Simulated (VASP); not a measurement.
Here is a VASP 6.6.1 calculation.

INCAR

```
ALGO = Normal
EDIFF = 1E-6
ENCUT = 500
GGA = PE
GGA_COMPAT = F
ISIF = 2
ISMEAR = 0
LASPH = T
LCHARG = F
LMAXMIX = 6
LREAL = F
LWAVE = F
NBANDS = 36
NELM = 200
PREC = Accurate
SIGMA = 0.1
```

The input KPOINTS:

```
k-points
0
Gamma
  6 6 6
```

File POSCAR:

```
Sr4TmSi
1.0
    2.9173236946      1.6843176204      8.7766338150
   -2.9173236946      1.6843176204      8.7766338150
    0.0000000000     -3.3686352408      8.7766338150
Sr Tm Si
4 1 1
Direct
    0.7050070008      0.7050070008      0.7050070008
    0.2949929992      0.2949929992      0.2949929992
    0.8821028060      0.8821028060      0.8821028060
    0.1178971940      0.1178971940      0.1178971940
    0.5000000000      0.5000000000      0.5000000000
    0.0000000000      0.0000000000      0.0000000000
```

Potentials or basis: VASP PAW PBE potentials, release 64 (Sr_sv, Tm_3, Si), 4f in core.

The run is started by

```sh
$ cat potpaw_PBE.64/Sr_sv/POTCAR potpaw_PBE.64/Tm_3/POTCAR potpaw_PBE.64/Si/POTCAR > POTCAR
$ mpirun -np 1 vasp_std > vasp.out
```

(1) Predict the largest force.

(2) What does it give for the band gap on the k mesh?

(3) Predict the pressure.

Answers

(1) 0.003 eV/Å.

(2) zero (an odd number of electrons rules out a gap without spin polarisation).

(3) -0.5 GPa.

Caveat: spin-orbit coupling is left out, which moves the levels of the heavy elements; the 4f electrons are frozen in the core, so they carry no moment and show no levels.

Run time: the PBE single point behind this (6 atoms in its input) took 12 min of wall time on one MPI rank of Intel Xeon Platinum 8259CL (Skylake/Cascade Lake). The host was shared, so the time is rough.
